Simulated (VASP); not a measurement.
# TiO2 (rutile type) (P4_2/mnm) in VASP: notebook, part 2 of 2

VASP 6.6.1. The steps go on from the part before.

## 3. Relaxation of shape and atoms at fixed volume, PBE

Contents of INCAR:

```
SYSTEM = TiO2
PREC = Accurate
ENCUT = 600
EDIFF = 1E-6
ISMEAR = -1
SIGMA = 0.08
LREAL = .False.
LASPH = .True.
NELM = 80
ALGO = Normal
ISIF = 4
LWAVE = .False.
LCHARG = .False.
GGA = PE
IBRION = 2
NSW = 50
EDIFFG = -0.005
```

Contents of KPOINTS:

```
regular mesh
0
Gamma
  8 8 11
  0 0 0
```

Contents of POSCAR:

```
TiO2
1.0
    4.5483822486      0.0000000000      0.0000000000
    0.0000000000      4.5483822486      0.0000000000
    0.0000000000      0.0000000000      2.9034844396
Ti O
2 4
Direct
    0.0000000000      0.0000000000      0.0000000000
    0.5000000000      0.5000000000      0.5000000000
    0.3051261056      0.3051261056      0.0000000000
    0.6948738944      0.6948738944      0.0000000000
    0.8051261056      0.1948738944      0.5000000000
    0.1948738944      0.8051261056      0.5000000000
```

Potentials or basis: VASP PAW PBE potentials, release 64 (Ti_sv, O).

The run is started by

```console
> cat potpaw_PBE.64/Ti_sv/POTCAR potpaw_PBE.64/O/POTCAR > POTCAR
> mpirun -np 1 vasp_std > vasp.out
```

OUTCAR:

```text
SYSTEM = TiO2
   PREC = Accurate
   ENCUT = 600
   EDIFF = 1E-6
   ISMEAR = -1
   LREAL = .False.
   LASPH = .True.
   NELM = 80
   ISIF = 4
   GGA = PE
   IBRION = 2
   NSW = 50
   EDIFFG = -0.005

 ion  position               nearest neighbor table
   1  0.000  0.000  0.000-   5 1.92   6 1.92   5 1.92   6 1.92   3 1.96   4 1.96
   2  0.500  0.500  0.500-   3 1.92   4 1.92   3 1.92   4 1.92   5 1.96   6 1.96
   3  0.305  0.305  0.000-   2 1.92   2 1.92   1 1.96
   4  0.695  0.695  0.000-   2 1.92   2 1.92   1 1.96
   5  0.805  0.195  0.500-   1 1.92   1 1.92   2 1.96
   6  0.195  0.805  0.500-   1 1.92   1 1.92   2 1.96

  LATTYP: Found a simple tetragonal cell.
 ALAT       =     4.5483822486
 C/A-ratio  =     0.6383554154

  Lattice vectors:

 A1 = (   4.5483822486,   0.0000000000,   0.0000000000)
 A2 = (   0.0000000000,   4.5483822486,   0.0000000000)
 A3 = (   0.0000000000,   0.0000000000,   2.9034844396)

Analysis of symmetry for initial positions (statically):
=====================================================================
 Subroutine PRICEL returns:
 Original cell was already a primitive cell.

 Routine SETGRP: Setting up the symmetry group for a
 simple tetragonal supercell.

 Subroutine GETGRP returns: Found 16 space group operations
 (whereof  8 operations were pure point group operations)
 out of a pool of 16 trial point group operations.

The static configuration has the point symmetry D_2h.
 The point group associated with its full space group is D_4h.

Analysis of symmetry for dynamics (positions and initial velocities):
=====================================================================
 Subroutine PRICEL returns:
 Original cell was already a primitive cell.

 Routine SETGRP: Setting up the symmetry group for a
 simple tetragonal supercell.

 Subroutine GETGRP returns: Found 16 space group operations
 (whereof  8 operations were pure point group operations)
 out of a pool of 16 trial point group operations.

The dynamic configuration has the point symmetry D_2h.
 The point group associated with its full space group is D_4h.

 Subroutine INISYM returns: Found 16 space group operations
 (whereof  8 operations are pure point group operations),
 and found     1 'primitive' translations

----------------------------------------------------------------------------------------

                                     Primitive cell

  volume of cell :      60.0667

  direct lattice vectors                    reciprocal lattice vectors
     4.548382249  0.000000000  0.000000000     0.219858390  0.000000000  0.000000000
     0.000000000  4.548382249  0.000000000     0.000000000  0.219858390  0.000000000
     0.000000000  0.000000000  2.903484440     0.000000000  0.000000000  0.344413762

  length of vectors
     4.548382249  4.548382249  2.903484440     0.219858390  0.219858390  0.344413762

  position of ions in fractional coordinates (direct lattice)
     0.000000000  0.000000000  0.000000000
     0.500000000  0.500000000  0.500000000
     0.305126106  0.305126106  0.000000000
     0.694873894  0.694873894  0.000000000
     0.805126106  0.194873894  0.500000000
     0.194873894  0.805126106  0.500000000

  ion indices of the primitive-cell ions
   primitive index   ion index
                 1           1
                 2           2
                 3           3
                 4           4
[... 55 lines left out ...]
 [... further k-points ...]
   k-points           NKPTS =     90   k-points in BZ     NKDIM =     90   number of bands    NBANDS=     28
   number of dos      NEDOS =    301   number of ions     NIONS =      6
   total plane-waves  NPLWV =  31104
   dimension x,y,z NGX =    36 NGY =   36 NGZ =   24
   dimension x,y,z NGXF=    72 NGYF=   72 NGZF=   48
   ions per type =               2   4
   NGX,Y,Z   is equivalent  to a cutoff of  13.16, 13.16, 13.74 a.u.
   NGXF,Y,Z  is equivalent  to a cutoff of  26.32, 26.32, 27.48 a.u.
 SYSTEM =  TiO2
   PREC   = accura    normal or accurate (medium, high low for compatibility)
   ISTART =      0    job   : 0-new  1-cont  2-samecut
   ICHARG =      2    charge: 1-file 2-atom 10-const
   ISPIN  =      1    spin polarized calculation?
   LNONCOLLINEAR =      F non collinear calculations
   LSORBIT =      F    spin-orbit coupling
   LASPH  =      T    aspherical Exc in radial PAW
   ENCUT  =  600.0 eV  44.10 Ry    6.64 a.u.   9.08  9.08  5.80*2*pi/ulx,y,z
   NELM   =     80;   NELMIN=  2; NELMDL= -5     # of ELM steps
   EDIFF  = 0.1E-05   stopping-criterion for ELM
   LREAL  =      F    real-space projection
   EDIFFG = -.5E-02   stopping-criterion for IOM
   NSW    =     50    number of steps for IOM
   IBRION =      2    ionic relax: 0-MD 1-quasi-New 2-CG
   NFREE  =      1    steps in history (QN), initial steepest desc. (CG)
   ISIF   =      4    stress and relaxation
   ISYM   =      2    0-nonsym 1-usesym 2-fastsym
   POTIM  = 0.5000    time-step for ionic-motion
   TEBEG  =    0.0;   TEEND  =   0.0 temperature during run
   PSTRESS=    0.0 pullay stress
   NELECT =      48.0000    total number of electrons
   NUPDOWN=      -1.0000    fix difference up-down
   EMIN   =  10.00;   EMAX   =-10.00  energy-range for DOS
   EFERMI =   0.00;   METHOD = LEGACY
   ISMEAR =    -1;   SIGMA  =   0.08  broadening in eV -4-tet -1-fermi 0-gaus
   EFERMI_NEDOS =   21; number of points for ismear=-14 and -15
   IALGO  =     38    algorithm
   IMIX   =      4    mixing-type and parameters
     AMIX     =   0.40;   BMIX     =  1.00
     AMIX_MAG =   1.60;   BMIX_MAG =  1.00
  volume/ion in A,a.u.               =      10.01        67.56
  Fermi-wavevector in a.u.,A,eV,Ry     =   1.519185  2.870844 31.401215  2.307924
  Thomas-Fermi vector in A             =   2.628205
   LORBIT       =      0    0 simple, 1 ext, 2 COOP (PROOUT), +10 PAW based schemes
   GGA     = PE    functional components
   LHFCALC =     F    Hartree Fock is set to
   AEXX    =    0.0000 exact exchange contribution
   IVDW    =     0    specifies the selected vdW correction
   LEPSILON=     F    determine dielectric tensor
   LRPA    =     F    only Hartree local field effects (RPA)
 conjugate gradient relaxation of ions
 non-spin polarized calculation
  energy-cutoff  :      600.00
  volume of cell :       60.07
 maximum number of plane-waves:      2028
   NGX = 19   NGY = 19   NGZ = 11

--------------------------------------- Ionic step        1  -------------------------------------------

 number of electron      48.0000013 magnetization

 Free energy of the ion-electron system (eV)
  ---------------------------------------------------
  ext. energy  EPLUGINS =         0.00000000
  ---------------------------------------------------
  free energy    TOTEN  =       -53.48025403 eV

  energy without entropy =      -53.48025351  energy(sigma->0) =      -53.48025377

------------------------ aborting loop because EDIFF is reached ----------------------------------------

  FORCE on cell =-STRESS in cart. coord.  units (eV):
  Direction    XX          YY          ZZ          XY          YZ          ZX
  --------------------------------------------------------------------------------------
  -------------------------------------------------------------------------------------
  Total        5.6123997      5.6123997      7.4238907      0.0000000      0.0000000      0.0000000
  in kB      149.7013645    149.7013645    198.0198547      0.0000000      0.0000000      0.0000000
  external PRESSURE =     165.8075279 kB  Pullay stress =       0.0000000 kB
[... 107 lines left out ...]
--------------------------------------- Ionic step        4  -------------------------------------------

 number of electron      47.9999992 magnetization

 Free energy of the ion-electron system (eV)
  ---------------------------------------------------
  ext. energy  EPLUGINS =         0.00000000
  ---------------------------------------------------
  free energy    TOTEN  =       -53.49890273 eV

  energy without entropy =      -53.49890193  energy(sigma->0) =      -53.49890233

 E-fermi :   6.1988     XC(G=0): -11.6255

 val. band max:        5.3056461987   @ k =   0.0000   0.0000   0.0000
 cond. band min:       7.1853640828   @ k =   0.0000   0.0000   0.0000
 fundamental gap:      1.8797178842
 Fermi energy:         6.1987913784

 k-point     1 :       0.0000    0.0000    0.0000
  band No.  band energies     occupation
      1     -51.5444      2.00000
      2     -51.5230      2.00000
      3     -27.8922      2.00000
      4     -27.8922      2.00000
      5     -27.6995      2.00000
      6     -27.6995      2.00000
[... 733 lines left out ...]
     27       8.3830      0.00000
     28       8.3830      0.00000

 [... further k-points ...]

------------------------ aborting loop because EDIFF is reached ----------------------------------------

  FORCE on cell =-STRESS in cart. coord.  units (eV):
  Direction    XX          YY          ZZ          XY          YZ          ZX
  --------------------------------------------------------------------------------------
  -------------------------------------------------------------------------------------
  Total        5.6752803      5.6752803      5.7040263     -0.0000000      0.0000000      0.0000000
  in kB      151.3786002    151.3786002    152.1453522     -0.0000000      0.0000000      0.0000000
  external PRESSURE =     151.6341842 kB  Pullay stress =       0.0000000 kB
[... 21 lines left out ...]
  FREE ENERGIE OF THE ION-ELECTRON SYSTEM (eV)
  ---------------------------------------------------
  free  energy   TOTEN  =       -53.4989027333 eV

  energy  without entropy=      -53.4989019339  energy(sigma->0) =      -53.49890233

 reached required accuracy - stopping structural energy minimisation
```

Wall time 2.9 min (1 thread of Intel Xeon Platinum 8488C (Sapphire Rapids), shared host); peak memory 0.29 GiB.

Results:

* Free energy: -53.4989 eV
* Energy gained by relaxing: 3.1 meV/atom
* Ionic steps: 4
* Pressure after relaxing: 15.2 GPa
* Largest force after relaxing: 0.004 eV/Å
* Band gap on the k mesh: 1.88 eV

Forces on the atoms (eV/Å):
```
Ti   0.000  0.000  0.000
Ti   0.000  0.000  0.000
O    0.003  0.003  0.000
O   -0.003 -0.003  0.000
O    0.003 -0.003  0.000
O   -0.003  0.003  0.000
```

The path:
| step | energy change (eV) | largest force (eV/Å) | pressure (GPa) | volume (Å³) |
| --- | --- | --- | --- | --- |
| 1 | 0.0000 | 0.3768 | 16.58 | 60.07 |
| 2 | -0.0178 | 0.1010 | 14.97 | 60.07 |
| 3 | -0.0185 | 0.0239 | 15.19 | 60.07 |
| 4 | -0.0186 | 0.0038 | 15.16 | 60.07 |

Final structure:
```yaml
crystal:
  lattice:
    - [4.52786, 0.00000, 0.00000]
    - [0.00000, 4.52786, 0.00000]
    - [0.00000, 0.00000, 2.92987]
  atoms:
    - { symbol: Ti, position: [0.00000, 0.00000, 0.00000] }
    - { symbol: Ti, position: [0.50000, 0.50000, 0.50000] }
    - { symbol: O, position: [0.30293, 0.30293, 0.00000] }
    - { symbol: O, position: [0.69707, 0.69707, 0.00000] }
    - { symbol: O, position: [0.80293, 0.19707, 0.50000] }
    - { symbol: O, position: [0.19707, 0.80293, 0.50000] }
```

A k mesh can miss the band edges.
